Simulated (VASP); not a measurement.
Here is a VASP 6.6.1 calculation.

File INCAR:

```
SYSTEM = IrS
  ALGO = Normal
  EDIFF = 1E-6
  ENCUT = 500
  GGA = PS
  GGA_COMPAT = .FALSE.
  ISIF = 2
  ISMEAR = -1
  LASPH = .TRUE.
  LCHARG = .TRUE.
  LELF = .TRUE.
  LREAL = .FALSE.
  LVHAR = .TRUE.
  LWAVE = .FALSE.
  NBANDS = 14
  NELM = 120
  PREC = Accurate
  SIGMA = 0.05
```

KPOINTS

```
k-points
0
G
  9 9 9
  0 0 0
```

Contents of POSCAR:

```
IrS
1.0
    0.0000000000      2.3531574611      2.3531574611
    2.3531574611      0.0000000000      2.3531574611
    2.3531574611      2.3531574611      0.0000000000
Ir S
1 1
Direct
    0.0000000000      0.0000000000      0.0000000000
    0.5000000000      0.5000000000      0.5000000000
```

Potentials or basis: VASP PAW PBE potentials, release 64 (Ir, S).

The run is started by

```bash
$ cat potpaw_PBE.64/Ir/POTCAR potpaw_PBE.64/S/POTCAR > POTCAR
$ mpirun -np 1 vasp_std > vasp.out
```

**Question.** Predict the band gap on the k mesh.

**Answer.** Zero (an odd number of electrons rules out a gap without spin polarisation).

**Question.** What does it give for the pressure?

**Answer.** 32.0 GPa.

Caveat: the cell stands under pressure; the PAW data sets were made with another functional, which shifts forces and pressure a little; spin-orbit coupling is left out, which moves the levels of the heavy elements.

The PBEsol single point behind this (2 atoms in its input) took 6.6 s (wall time) on one MPI rank of AMD EPYC 9R45 (Zen 5). The host was shared, so the time is rough.
